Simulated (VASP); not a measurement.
**MgS: single point with PBE**

MgS:

```
CELL_PARAMETERS angstrom
3.94143 0.00000 0.00000
0.00000 3.94143 0.00000
0.00000 0.00000 5.04865
ATOMIC_POSITIONS crystal
Mg 0.00000 0.00000 0.00000
Mg 0.50000 0.50000 0.50000
S 0.50000 0.50000 0.00000
S 0.00000 0.00000 0.50000
```

```yaml
Program: VASP 6.6.1
Task: single point
Functional: PBE
Potentials_or_basis: VASP PAW PBE potentials, release 64 (Mg, S)
Cutoff: 600 eV
k_mesh: 8 × 8 × 6
Occupations: gaussian, width 0.02 eV
Spin: no spin polarisation
Dipole_correction: no
Further_INCAR_settings: ALGO = Normal; EDIFF = 1e-06; NBANDS = 16
```

```json
{
 "Pressure": "-4.6 GPa",
 "Band gap on the k mesh": "2.24 eV"
}
```

Stress tensor (GPa, compression positive):
```
-6.84  0.00  0.00
 0.00 -6.84  0.00
 0.00  0.00 -0.25
```

Levels at points of the mesh, in eV from the valence-band top:
```tsv
k point	band 6	band 7	band 8	band 9	band 10	band 11
(0.00, 0.00, 0.00)	-0.49	0.00	0.00	2.24	2.80	4.33
(0.50, 0.00, 0.00)	-2.28	-0.80	-0.80	5.08	5.08	6.64
(0.50, 0.50, 0.00)	-1.87	-1.07	-1.07	2.60	2.60	4.71
(0.00, 0.00, 0.50)	-1.06	-1.06	-1.06	4.73	4.73	5.70
(0.50, 0.00, 0.50)	-0.74	-0.56	-0.56	4.16	4.16	6.17
(0.50, 0.50, 0.50)	-2.78	-2.67	-2.67	5.27	5.27	7.88
```

It took 84 s on 1 thread of Intel Xeon 8481C (shared host), peak memory 0.24 GiB.

Caveat: the stress differs along the axes, from -7 to -0 GPa. A k mesh can miss the band edges.
